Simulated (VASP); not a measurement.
# GaSb (Imm2) in VASP: a series of runs

Runs on GaSb. Level: PBEsol. Tasks: single point.

Program: VASP 6.6.1. These are calculated values, not measurements. Logs are shortened: lines on timing, memory, paths and dates and some standing lists are left out, and cuts for length are marked.

**1. The cell of the first run**

The structure is orthorhombic, space group Imm2 (No. 44). The conventional cell has a = 4.320 Å, b = 4.365 Å, c = 6.085 Å, α = 90.00°, β = 90.00°, γ = 90.00°. Ga (site symmetry mm2) has 4 Sb at 2.65 Å within 3.5 Å. Sb (site symmetry mm2) has 4 Ga at 2.65 Å within 3.5 Å.

**2. Single point, PBEsol**

File INCAR:

```
SYSTEM = GaSb
ALGO     = Normal         ! electronic algorithm
EDIFF    = 1E-6           ! SCF threshold, eV
ENCUT    = 500            ! plane-wave cutoff, eV
GGA      = PS             ! functional
GGA_COMPAT= .FALSE.      
ISIF     = 2              ! what is computed and relaxed
ISMEAR   = 0              ! smearing method
LASPH    = .TRUE.         ! aspherical terms in the spheres
LCHARG   = .FALSE.        ! write CHGCAR
LREAL    = .FALSE.        ! projectors in reciprocal space
LWAVE    = .FALSE.        ! write WAVECAR
NBANDS   = 16             ! bands
NELM     = 120            ! most SCF steps
PREC     = Accurate       ! precision mode
SIGMA    = 0.01           ! smearing width, eV
```

File KPOINTS:

```
k-points
0
G
  10 10 10
  0 0 0
```

File POSCAR:

```
GaSb
1.0
    0.0158129922      3.0706408622      3.0425916698
    3.0706408622      0.0158129922      3.0425916698
    3.0864538544      3.0864538544      0.0000000000
Ga Sb
1 1
Direct
    0.0007743171      0.0007743171     -0.0007743171
    0.2492256829      0.2492256829      0.2507743171
```

Potentials or basis: VASP PAW PBE potentials, release 64 (Ga_d, Sb).

The run is started by

```console
cat potpaw_PBE.64/Ga_d/POTCAR potpaw_PBE.64/Sb/POTCAR > POTCAR
mpirun -np 1 vasp_std > vasp.out
```

OUTCAR:

```text
SYSTEM = GaSb
   EDIFF = 1E-6
   ENCUT = 500
   GGA = PS
   ISIF = 2
   ISMEAR = 0
   LASPH = .TRUE.
   LREAL = .FALSE.
   NELM = 120
   PREC = Accurate

 ion  position               nearest neighbor table
   1  0.001  0.001  0.999-   2 2.65   2 2.65   2 2.65   2 2.65
   2  0.249  0.249  0.251-   1 2.65   1 2.65   1 2.65   1 2.65

  LATTYP: Found a body centered orthorhombic cell.
 ALAT       =     4.3201790045
 B/A-ratio  =     1.0103527877
 C/A-ratio  =     1.4085488896

  Lattice vectors:

 A1 = (   3.0706408622,   0.0158129922,  -3.0425916698)
 A2 = (  -3.0706408622,  -0.0158129922,  -3.0425916698)
 A3 = (   0.0158129922,   3.0706408622,   3.0425916698)

Analysis of symmetry for initial positions (statically):
=====================================================================
 Subroutine PRICEL returns:
 Original cell was already a primitive cell.

 Routine SETGRP: Setting up the symmetry group for a
 body centered orthorhombic supercell.

 Subroutine GETGRP returns: Found  4 space group operations
 (whereof  4 operations were pure point group operations)
 out of a pool of  8 trial point group operations.

The static configuration has the point symmetry C_2v.

Analysis of symmetry for dynamics (positions and initial velocities):
=====================================================================
 Subroutine PRICEL returns:
 Original cell was already a primitive cell.

 Routine SETGRP: Setting up the symmetry group for a
 body centered orthorhombic supercell.

 Subroutine GETGRP returns: Found  4 space group operations
 (whereof  4 operations were pure point group operations)
 out of a pool of  8 trial point group operations.

The dynamic configuration has the point symmetry C_2v.

 Subroutine INISYM returns: Found  4 space group operations
 (whereof  4 operations are pure point group operations),
 and found     1 'primitive' translations

----------------------------------------------------------------------------------------

                                     Primitive cell

  volume of cell :      57.3747

  direct lattice vectors                    reciprocal lattice vectors
     0.015812992  3.070640862  3.042591670    -0.163675343  0.163675343  0.164333586
     3.070640862  0.015812992  3.042591670     0.163675343 -0.163675343  0.164333586
     3.086453854  3.086453854  0.000000000     0.161998210  0.161998210 -0.164333586

  length of vectors
     4.322782602  4.322782602  4.364904901     0.283874556  0.283874556  0.281943909

  position of ions in fractional coordinates (direct lattice)
[... 79 lines left out ...]
   EDIFF  = 0.1E-05   stopping-criterion for ELM
   LREAL  =      F    real-space projection
   EDIFFG = 0.1E-04   stopping-criterion for IOM
   NSW    =      0    number of steps for IOM
   IBRION =     -1    ionic relax: 0-MD 1-quasi-New 2-CG
   NFREE  =      0    steps in history (QN), initial steepest desc. (CG)
   ISIF   =      2    stress and relaxation
   ISYM   =      2    0-nonsym 1-usesym 2-fastsym
   POTIM  = 0.5000    time-step for ionic-motion
   TEBEG  =    0.0;   TEEND  =   0.0 temperature during run
   PSTRESS=    0.0 pullay stress
   NELECT =      18.0000    total number of electrons
   NUPDOWN=      -1.0000    fix difference up-down
   EMIN   =  10.00;   EMAX   =-10.00  energy-range for DOS
   EFERMI =   0.00;   METHOD = LEGACY
   ISMEAR =     0;   SIGMA  =   0.01  broadening in eV -4-tet -1-fermi 0-gaus
   EFERMI_NEDOS =   21; number of points for ismear=-14 and -15
   IALGO  =     38    algorithm
   IMIX   =      4    mixing-type and parameters
     AMIX     =   0.40;   BMIX     =  1.00
     AMIX_MAG =   1.60;   BMIX_MAG =  1.00
  volume/ion in A,a.u.               =      28.69       193.59
  Fermi-wavevector in a.u.,A,eV,Ry     =   1.112395  2.102121 16.836150  1.237422
  Thomas-Fermi vector in A             =   2.248968
   LORBIT       =      0    0 simple, 1 ext, 2 COOP (PROOUT), +10 PAW based schemes
   GGA     = PS    functional components
   LHFCALC =     F    Hartree Fock is set to
   AEXX    =    0.0000 exact exchange contribution
   IVDW    =     0    specifies the selected vdW correction
   LEPSILON=     F    determine dielectric tensor
   LRPA    =     F    only Hartree local field effects (RPA)
 non-spin polarized calculation
 Gauss-broadening in eV      SIGMA  =   0.01
  energy-cutoff  :      500.00
  volume of cell :       57.37
 maximum number of plane-waves:      1468
   NGX = 15   NGY = 15   NGZ = 15

 number of electron      17.9999989 magnetization

 Free energy of the ion-electron system (eV)
  ---------------------------------------------------
  ext. energy  EPLUGINS =         0.00000000
  ---------------------------------------------------
  free energy    TOTEN  =        -8.15213010 eV

  energy without entropy =       -8.15212600  energy(sigma->0) =       -8.15212805

 E-fermi :   4.7412     XC(G=0):  -9.2574

 val. band max:        4.7311517718   @ k =   0.0000   0.0000   0.0000
 cond. band min:       4.7512748540   @ k =   0.0000   0.0000   0.0000
 fundamental gap:      0.0201230822
 Fermi energy:         4.7412133129

 k-point     1 :       0.0000    0.0000    0.0000
  band No.  band energies     occupation
      1     -10.2846      2.00000
      2     -10.2844      2.00000
      3     -10.2833      2.00000
      4     -10.2347      2.00000
      5     -10.2336      2.00000
      6      -6.7801      2.00000
[... 433 lines left out ...]
      3     -10.2652      2.00000
      4     -10.2434      2.00000
      5     -10.2304      2.00000
      6      -5.1576      2.00000
[... 8 lines left out ...]
     15      15.0001      0.00000
     16      15.1234      0.00000

 [... further k-points ...]

------------------------ aborting loop because EDIFF is reached ----------------------------------------

  FORCE on cell =-STRESS in cart. coord.  units (eV):
  Direction    XX          YY          ZZ          XY          YZ          ZX
  --------------------------------------------------------------------------------------
  -------------------------------------------------------------------------------------
  Total       -0.1095007     -0.1095007      0.0230105     -0.1385613      0.0000000      0.0000000
  in kB       -3.0577869     -3.0577869      0.6425650     -3.8692980      0.0000000      0.0000000
  external PRESSURE =      -1.8243363 kB  Pullay stress =       0.0000000 kB

 VOLUME and BASIS-vectors are now :
 -----------------------------------------------------------------------------
  energy-cutoff  :      500.00
  volume of cell :       57.37
      direct lattice vectors                 reciprocal lattice vectors
     0.015812992  3.070640862  3.042591670    -0.163675343  0.163675343  0.164333586
     3.070640862  0.015812992  3.042591670     0.163675343 -0.163675343  0.164333586
     3.086453854  3.086453854  0.000000000     0.161998210  0.161998210 -0.164333586

 POSITION                                       TOTAL-FORCE (eV/Angst)
 -----------------------------------------------------------------------------------
      3.08645      3.08645      0.00471         0.000000      0.000000     -0.002134
      1.54323      1.54323      1.51658        -0.000000     -0.000000      0.002134
 -----------------------------------------------------------------------------------
    total drift:                                0.000002      0.000002     -0.000063

  FREE ENERGIE OF THE ION-ELECTRON SYSTEM (eV)
  ---------------------------------------------------
  free  energy   TOTEN  =        -8.1521300995 eV

  energy  without entropy=       -8.1521259994  energy(sigma->0) =       -8.15212805
```

OSZICAR:

```text
N       E                     dE             d eps       ncg     rms          rms(c)
DAV:   1     0.823144765947E+02    0.82314E+02   -0.84482E+03  5544   0.135E+03
DAV:   2    -0.174747111353E+01   -0.84062E+02   -0.80891E+02  6392   0.296E+02
DAV:   3    -0.813527871757E+01   -0.63878E+01   -0.63735E+01  6656   0.650E+01
DAV:   4    -0.824862794103E+01   -0.11335E+00   -0.11333E+00  6832   0.969E+00
DAV:   5    -0.825127816222E+01   -0.26502E-02   -0.26502E-02  6992   0.132E+00    0.312E+00
DAV:   6    -0.817758393420E+01    0.73694E-01   -0.84418E-02  7520   0.490E+00    0.182E+00
DAV:   7    -0.815182002659E+01    0.25764E-01   -0.41901E-02  6888   0.183E+00    0.366E-01
DAV:   8    -0.815184447474E+01   -0.24448E-04   -0.47820E-03  7232   0.809E-01    0.100E-01
DAV:   9    -0.815212690300E+01   -0.28243E-03   -0.45020E-04  6312   0.164E-01    0.367E-02
DAV:  10    -0.815212079461E+01    0.61084E-05   -0.19391E-05  7184   0.373E-02    0.108E-02
DAV:  11    -0.815212997927E+01   -0.91847E-05   -0.12179E-05  6376   0.240E-02    0.432E-03
DAV:  12    -0.815213009951E+01   -0.12024E-06   -0.49982E-07  5920   0.715E-03
   1 F= -.81521301E+01 E0= -.81521280E+01  d E =-.410014E-05
```

stdout:

```text
POSCAR found type information on POSCAR GaSb
 POSCAR found :  2 types and       2 ions
 scaLAPACK will be used
 -----------------------------------------------------------------------------
|                                                                             |
|                                                                             |
|     You enforced a specific xc type in the INCAR file but a different       |
|     I HOPE YOU KNOW WHAT YOU ARE DOING!                                     |
|                                                                             |
 -----------------------------------------------------------------------------

 LDA part: xc-table for (Slater+PW92), standard interpolation
 POSCAR, INCAR and KPOINTS ok, starting setup
 FFT: planning ... GRIDC
 FFT: planning ... GRID_SOFT
 FFT: planning ... GRID
 WAVECAR not read
 entering main loop
```

Run time: 2.7 min. Hardware: 1 thread of Intel Xeon 8259CL, shared host; peak memory 0.29 GiB.

Results:

```yaml
Free_energy: -8.1521 eV
Pressure: -0.2 GPa
Band_gap_on_the_k_mesh: 0.02 eV
```

Forces on the atoms (eV/Å):
```
Ga   0.000  0.000 -0.002
Sb   0.000  0.000  0.002
```

Stress tensor (GPa, compression positive):
```
-0.31 -0.39  0.00
-0.39 -0.31  0.00
 0.00  0.00  0.06
```

Caveat: semilocal functionals underestimate gaps, and a narrow one can read as zero; the PAW data sets were made with another functional, which shifts forces and pressure a little; spin-orbit coupling is left out, which moves the levels of the heavy elements. A k mesh can miss the band edges.

**3. Single point, PBEsol**

File INCAR:

```
PREC = Accurate ; ENCUT = 500
EDIFF = 1E-6 ; ISMEAR = 0
SIGMA = 0.01 ; LREAL = False
LASPH = True ; NELM = 120
ALGO = Normal ; ISIF = 2
LWAVE = False ; LCHARG = False
GGA = PS ; NBANDS = 16
GGA_COMPAT = False
```

File KPOINTS:

```
Automatic mesh
0
Gamma
  10 10 10
```

POSCAR is that of step 2.

Potentials or basis: VASP PAW PBE potentials, release 64 (Ga_d, Sb).

The run is started by

```console
cat potpaw_PBE.64/Ga_d/POTCAR potpaw_PBE.64/Sb/POTCAR > POTCAR
mpirun -np 1 vasp_std > vasp.out
```

It took 2.8 min on 1 thread of Intel Xeon 8259CL, shared host; peak memory 0.29 GiB.

It converged, with:

```yaml
Free_energy: -8.1521 eV
Pressure: -0.2 GPa
Band_gap_on_the_k_mesh: 0.02 eV
```

Forces in eV/Å, atoms in the order of the input:
```
Ga   0.000  0.000 -0.002
Sb   0.000  0.000  0.002
```

Stress tensor (GPa, compression positive):
```
-0.31 -0.39  0.00
-0.39 -0.31  0.00
 0.00  0.00  0.06
```

Levels at points of the mesh, in eV from the valence-band top:
```
           k point  band 5  band 6  band 7  band 8  band 9  band 10  band 11  band 12  band 13  band 14
(0.00, 0.00, 0.00)  -14.96  -11.51   -0.08   -0.06    0.00     0.02     2.70     2.72     2.79     5.60
(0.50, 0.00, 0.00)  -14.96   -9.87   -6.40   -1.25   -1.15     0.27     3.64     3.71     6.27     9.24
(0.50, 0.50, 0.00)  -14.96   -9.04   -6.82   -2.69   -2.58     0.76     1.12     8.61     8.66     9.95
(0.00, 0.00, 0.50)  -14.96   -9.90   -6.41   -1.17   -1.13     0.37     3.70     3.73     6.32     9.15
(0.50, 0.00, 0.50)  -14.96   -9.07   -6.86   -2.59   -2.58     0.84     1.16     8.61     8.62     9.93
```

Caveat: semilocal functionals underestimate gaps, and a narrow one can read as zero; the PAW data sets were made with another functional, which shifts forces and pressure a little; spin-orbit coupling is left out, which moves the levels of the heavy elements.
